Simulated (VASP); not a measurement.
Here is a VASP 6.6.1 calculation.

Contents of INCAR:

```
  PREC = Accurate
  ENCUT = 520
  EDIFF = 1E-7
  ISMEAR = 0
  SIGMA = 0.15
  LREAL = False
  LASPH = True
  NELM = 100
  ALGO = Normal
  ISIF = 2
  LWAVE = False
  LCHARG = False
  GGA = PS
  NBANDS = 13
```

Contents of KPOINTS:

```
Automatic mesh
0
Gamma
  16 16 16
```

File POSCAR:

```
AlCo
1.0
    2.8194032100      0.0000000000      0.0000000000
    0.0000000000      2.8194032100      0.0000000000
    0.0000000000      0.0000000000      2.8194032100
Al Co
1 1
Direct
    0.0000000000      0.0000000000      0.0000000000
    0.5133006871      0.5000000000      0.5000000000
```

Potentials or basis: VASP PAW PBE potentials, release 64 (Al, Co).

Command:

```bash
$ cat potpaw_PBE.64/Al/POTCAR potpaw_PBE.64/Co/POTCAR > POTCAR
$ mpirun -np 1 vasp_std > vasp.out
```

Predict the largest force.

0.301 eV/Å.

Predict the pressure.

0.9 GPa.

Predict the band gap on the k mesh.

zero (bands 6 and 7 overlap by 2.63 eV).

Stress tensor (GPa, compression positive):
```
0.86 0.00 0.00
0.00 0.96 0.00
0.00 0.00 0.96
```

Caveat: the cell differs from its parent crystal (all Co atoms moved +0.037 Å, as atom 2 along Cartesian [1 0 0]); the PAW data sets were made with another functional, which shifts forces and pressure a little; the run has no spin polarisation. Spin polarisation is off, so any magnetic state and its effect on volume and gap are missing.

Time and hardware: the PBEsol single point behind this (2 atoms in its input) took 1.8 min on one MPI rank of Intel Xeon 8259CL. The host was shared, so the time is rough.
